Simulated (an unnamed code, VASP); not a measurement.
## One calculation of MgSe, two programs

```xyz
2
Lattice="0.0000 2.9550 2.9550 2.9550 0.0000 2.9550 2.9550 2.9550 0.0000" Properties=species:S:1:pos:R:3 pbc="T T T"
Mg    0.0000    0.0000    0.0000
Se    1.4775    1.4775    1.4775
```

Alike in both runs: task single point; functional LDA; k mesh 6 × 6 × 6; occupations gaussian, width 0.1 eV; no spin polarisation.

|  | VASP | unnamed code |
| --- | --- | --- |
| version | VASP 6.6.1 | unnamed code |
| potentials or method | VASP PAW LDA potentials, release 64 (Mg, Se), cutoff 600 eV | scalar-relativistic, plane waves, PAW |
| valence electrons in the cell | 8 | 26 |

```tsv
	VASP	unnamed code	unnamed code less VASP
gap on the k mesh at the Fermi level (eV)	2.48	2.46	-0.018
least direct gap on the mesh (eV)	2.48	2.46	-0.018
pressure (GPa)	-1.1	-0.9	+0.15
```

The unnamed code warns that its potentials were made for another functional, while VASP's fit it. LDA's correlation is that of Perdew and Zunger in VASP and of Perdew and Wang (1992) in the unnamed code. VASP's potentials hold 8 valence electrons a cell and the unnamed code's 26, so a difference there can come from the potentials and not from the codes.

Run times:

|  | VASP | unnamed code |
| --- | --- | --- |
| wall time | not given | 0.25 s |
| run on | 1 core | 4 threads |
| processor | Intel Xeon 8259CL | AMD EPYC 9R45 (Zen 5) |
| launch command | `mpirun -np 1 vasp_std > vasp.out` | `dft run input.yaml --threads 4 --pin off --max-ram 10240MiB --backend cpu --events-out ev --progress --plain --runs-dir out` |

Each run was timed once on a shared host, so it is rough. A run may also have computed things that aren't shown. The unnamed code was a development build.
